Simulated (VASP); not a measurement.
# PtSe2 (P-3m1) in VASP: further runs, part 2 of 2

VASP 6.6.1.

### Step 3. Single point, PBE

Contents of INCAR:

```
ALGO = Normal
EDIFF = 1E-6
ENCUT = 500
GGA = PE
GGA_COMPAT = False
ISIF = 2
ISMEAR = -1
LASPH = True
LCHARG = False
LREAL = False
LWAVE = False
NBANDS = 18
NELM = 120
PREC = Accurate
SIGMA = 0.02
```

Contents of KPOINTS:

```
k-points
0
Gamma
  5 5 5
```

Contents of POSCAR:

```
PtSe2
1.0
    3.7286599650      0.0000000000      0.0000000000
   -1.8643299825      3.2291142518      0.0000000000
    0.0000000000      0.0000000000      5.2770333951
Pt Se
1 2
Direct
    0.0000000000      0.0000000000      0.0000000000
    0.3333333333      0.6666666667      0.2462223074
    0.6666666667      0.3333333333      0.7537776926
```

Potentials or basis: VASP PAW PBE potentials, release 64 (Pt, Se).

Run with:

```sh
$ cat potpaw_PBE.64/Pt/POTCAR potpaw_PBE.64/Se/POTCAR > POTCAR
$ mpirun -np 1 vasp_std > vasp.out
```

OUTCAR:

```text
EDIFF = 1E-6
   ENCUT = 500
   GGA = PE
   ISIF = 2
   ISMEAR = -1
   LASPH = True
   LREAL = False
   NELM = 120
   PREC = Accurate

 ion  position               nearest neighbor table
   1  0.000  0.000  0.000-   2 2.51   3 2.51   3 2.51   2 2.51   3 2.51   2 2.51
   2  0.333  0.667  0.246-   1 2.51   1 2.51   1 2.51
   3  0.667  0.333  0.754-   1 2.51   1 2.51   1 2.51

  LATTYP: Found a hexagonal cell.
 ALAT       =     3.7286599650
 C/A-ratio  =     1.4152627069

  Lattice vectors:
[... 582 lines left out ...]

  FORCE on cell =-STRESS in cart. coord.  units (eV):
  Direction    XX          YY          ZZ          XY          YZ          ZX
  --------------------------------------------------------------------------------------
  -------------------------------------------------------------------------------------
  Total        1.7036668      1.7036668      0.9518475      0.0000000      0.0000000      0.0000000
  in kB       42.9604895     42.9604895     24.0022484      0.0000000      0.0000000      0.0000000
  external PRESSURE =      36.6410758 kB  Pullay stress =       0.0000000 kB

 VOLUME and BASIS-vectors are now :
 -----------------------------------------------------------------------------
  energy-cutoff  :      500.00
  volume of cell :       63.54
      direct lattice vectors                 reciprocal lattice vectors
     3.728659965  0.000000000  0.000000000     0.268192865  0.154841223  0.000000000
    -1.864329982  3.229114252  0.000000000     0.000000000  0.309682446  0.000000000
     0.000000000  0.000000000  5.277033395     0.000000000  0.000000000  0.189500412

 POSITION                                       TOTAL-FORCE (eV/Angst)
 -----------------------------------------------------------------------------------
      0.00000      0.00000      0.00000        -0.000000      0.000000     -0.000000
     -0.00000      2.15274      1.29932         0.000000      0.000000      0.159804
      1.86433      1.07637      3.97771        -0.000000     -0.000000     -0.159804
 -----------------------------------------------------------------------------------
    total drift:                               -0.000000     -0.000000      0.000000

  FREE ENERGIE OF THE ION-ELECTRON SYSTEM (eV)
  ---------------------------------------------------
  free  energy   TOTEN  =       -14.2555672510 eV

  energy  without entropy=      -14.2553198445  energy(sigma->0) =      -14.25544355
```

OSZICAR:

```text
N       E                     dE             d eps       ncg     rms          rms(c)
DAV:   1     0.106643644683E+03    0.10664E+03   -0.98102E+03   684   0.104E+03
DAV:   2    -0.997344105140E+01   -0.11662E+03   -0.11266E+03   862   0.205E+02
DAV:   3    -0.150207386900E+02   -0.50473E+01   -0.50177E+01   830   0.429E+01
DAV:   4    -0.150577521771E+02   -0.37013E-01   -0.36999E-01   852   0.403E+00
DAV:   5    -0.150581562171E+02   -0.40404E-03   -0.40403E-03   782   0.405E-01    0.124E+01
DAV:   6    -0.144701969924E+02    0.58796E+00   -0.41854E+00   714   0.187E+01    0.736E+00
DAV:   7    -0.142733228656E+02    0.19687E+00   -0.77373E-01   702   0.873E+00    0.375E+00
DAV:   8    -0.142575303727E+02    0.15792E-01   -0.48640E-02   748   0.156E+00    0.775E-01
DAV:   9    -0.142553493656E+02    0.21810E-02   -0.69412E-03   774   0.815E-01    0.179E-01
DAV:  10    -0.142555650401E+02   -0.21567E-03   -0.12338E-03   804   0.218E-01    0.458E-02
DAV:  11    -0.142555648463E+02    0.19386E-06   -0.54204E-05   880   0.617E-02    0.275E-02
DAV:  12    -0.142555669169E+02   -0.20706E-05   -0.10195E-05   734   0.216E-02    0.469E-03
DAV:  13    -0.142555672510E+02   -0.33407E-06   -0.13044E-06   690   0.722E-03
   1 F= -.14255567E+02 E0= -.14255444E+02  d E =-.247406E-03
```

stdout:

```text
POSCAR found type information on POSCAR PtSe
 POSCAR found :  2 types and       3 ions
 scaLAPACK will be used
 LDA part: xc-table for (Slater+PW92), standard interpolation
 POSCAR, INCAR and KPOINTS ok, starting setup
 FFT: planning ... GRIDC
 FFT: planning ... GRID_SOFT
 FFT: planning ... GRID
 WAVECAR not read
 entering main loop
```

Run time: 23 s. Hardware: 1 thread of Intel Xeon 8481C, shared host; peak memory 0.18 GiB.

Results:

| Quantity | Value |
| --- | --- |
| Free energy | -14.2556 eV |
| Pressure | 3.7 GPa |
| Largest force | 0.160 eV/Å |
| Band gap on the k mesh | 0.14 eV (least direct gap 0.57 eV) |

Forces on the atoms (eV/Å):
```
Pt   0.000  0.000  0.000
Se   0.000  0.000  0.160
Se   0.000  0.000 -0.160
```

Stress tensor (GPa, compression positive):
```
4.30 0.00 0.00
0.00 4.30 0.00
0.00 0.00 2.40
```

Caveat: the cell stands under pressure; spin-orbit coupling is left out, which moves the levels of the heavy elements. A k mesh can miss the band edges.

### Step 4. Single point, PBE

Contents of INCAR:

```
SYSTEM = PtSe2
PREC     = Accurate       ! precision mode
ENCUT    = 500            ! plane-wave cutoff, eV
EDIFF    = 1E-6           ! SCF threshold, eV
ISMEAR   = -1             ! smearing method
SIGMA    = 0.02           ! smearing width, eV
LREAL    = .False.        ! projectors in reciprocal space
LASPH    = .True.         ! aspherical terms in the spheres
NELM     = 120            ! most SCF steps
ALGO     = Normal         ! electronic algorithm
ISIF     = 2              ! what is computed and relaxed
LWAVE    = .False.        ! write WAVECAR
LCHARG   = .False.        ! write CHGCAR
GGA      = PE             ! functional
NBANDS   = 18             ! bands
GGA_COMPAT= .False.
```

Contents of KPOINTS:

```
Automatic mesh
0
Gamma
  6 6 4
  0 0 0
```

POSCAR is that of step 3.

Run with:

```sh
$ cat potpaw_PBE.64/Pt/POTCAR potpaw_PBE.64/Se/POTCAR > POTCAR
$ mpirun -np 1 vasp_std > vasp.out
```

It took 31 s on 1 thread of AMD EPYC (Zen 4), shared host; peak memory 0.16 GiB.

Results (log left out):

- Free energy: -14.2473 eV
- Pressure: 3.8 GPa
- Largest force: 0.173 eV/Å
- Band gap on the k mesh: zero (bands 11 and 12 overlap by 0.15 eV)

Forces in eV/Å, atoms in the order of the input:
```
Pt   0.000  0.000  0.000
Se   0.000  0.000  0.173
Se   0.000  0.000 -0.173
```

Stress tensor (GPa, compression positive):
```
4.36 0.00 0.00
0.00 4.36 0.00
0.00 0.00 2.57
```

Levels at points of the mesh, in eV from the Fermi level:
| k point | band 7 | band 8 | band 9 | band 10 | band 11 | band 12 | band 13 | band 14 | band 15 | band 16 |
| --- | --- | --- | --- | --- | --- | --- | --- | --- | --- | --- |
| (0.00, 0.00, 0.00) | -3.92 | -2.60 | -1.02 | -1.02 | 0.18 | 1.52 | 1.52 | 3.84 | 4.01 | 7.36 |
| (0.50, 0.00, 0.00) | -3.55 | -3.39 | -3.32 | -3.28 | -2.94 | 0.70 | 2.15 | 4.61 | 5.67 | 7.03 |
| (0.00, 0.00, 0.50) | -3.94 | -2.89 | -1.80 | -1.35 | -1.35 | 2.16 | 2.16 | 4.75 | 6.07 | 6.93 |
| (0.50, 0.00, 0.50) | -3.48 | -3.40 | -3.13 | -2.74 | -1.52 | 1.07 | 1.48 | 4.23 | 4.78 | 6.88 |

Caveat: the cell stands under pressure; spin-orbit coupling is left out, which moves the levels of the heavy elements.

### Step 5. Single point, PBE

Contents of INCAR:

```
SYSTEM = PtSe2
ALGO     = Normal         ! electronic algorithm
EDIFF    = 1E-6           ! SCF threshold, eV
ENCUT    = 500            ! plane-wave cutoff, eV
GGA      = PE             ! functional
GGA_COMPAT= .False.      
ISIF     = 2              ! what is computed and relaxed
ISMEAR   = 1              ! smearing method
LASPH    = .True.         ! aspherical terms in the spheres
LCHARG   = .True.         ! write CHGCAR
LELF     = .True.         ! ELF
LREAL    = .False.        ! projectors in reciprocal space
LVHAR    = .True.       
LWAVE    = .False.        ! write WAVECAR
NBANDS   = 18             ! bands
NELM     = 120            ! most SCF steps
PREC     = Accurate       ! precision mode
SIGMA    = 0.2            ! smearing width, eV
```

Contents of KPOINTS:

```
k-points
0
Gamma
  6 6 4
  0 0 0
```

POSCAR is that of step 4.

Run with:

```sh
$ cat potpaw_PBE.64/Pt/POTCAR potpaw_PBE.64/Se/POTCAR > POTCAR
$ mpirun -np 1 vasp_std > vasp.out
```

It took 39 s on 1 thread of Intel Xeon 8481C, shared host; peak memory 0.19 GiB.

The run converged. Its results:

```
Free energy            : -14.2467 eV
Pressure               : 3.8 GPa
Largest force          : 0.179 eV/Å
Band gap on the k mesh : zero (bands 11 and 12 overlap by 0.15 eV)
```

Forces in eV/Å, atoms in the order of the input:
```
Pt   0.000  0.000  0.000
Se   0.000  0.000  0.179
Se   0.000  0.000 -0.179
```

Stress tensor (GPa, compression positive):
```
4.36 0.00 0.00
0.00 4.36 0.00
0.00 0.00 2.54
```

Levels at points of the mesh, in eV from the Fermi level:
```csv
k point,band 9,band 10,band 11,band 12,band 13,band 14
"(0.00, 0.00, 0.00)",-0.99,-0.99,0.21,1.54,1.54,3.87
"(0.50, 0.00, 0.00)",-3.29,-3.25,-2.91,0.73,2.18,4.64
"(0.00, 0.00, 0.50)",-1.77,-1.33,-1.33,2.19,2.19,4.78
"(0.50, 0.00, 0.50)",-3.10,-2.71,-1.50,1.09,1.50,4.26
```

Caveat: the cell stands under pressure; spin-orbit coupling is left out, which moves the levels of the heavy elements.

### Step 6. Summary

| k mesh | smearing | gap on the mesh (eV) | pressure (GPa) | largest force (eV/Å) |
| --- | --- | --- | --- | --- |
| 4 × 4 × 4 | fermi-dirac 0.02 eV | none | 3.6 | 0.23 |
| 5 × 5 × 5 | fermi-dirac 0.02 eV | 0.14 | 3.7 | 0.16 |
| 6 × 6 × 4 | fermi-dirac 0.02 eV | none | 3.8 | 0.17 |
| 6 × 6 × 4 | methfessel-paxton 0.2 eV | none | 3.8 | 0.18 |

Alike in all rows: task single point; level PBE; potentials or basis VASP PAW PBE potentials, release 64 (Pt, Se); no spin polarisation; cell as given; cutoff (eV) 500.

Caveats: some runs use coarse meshes; spin-orbit coupling is left out, which moves the levels of the heavy elements; the cell stands under pressure (at least some runs).

Total energies depend on the potentials used, so only differences within one code and one set of settings carry meaning.
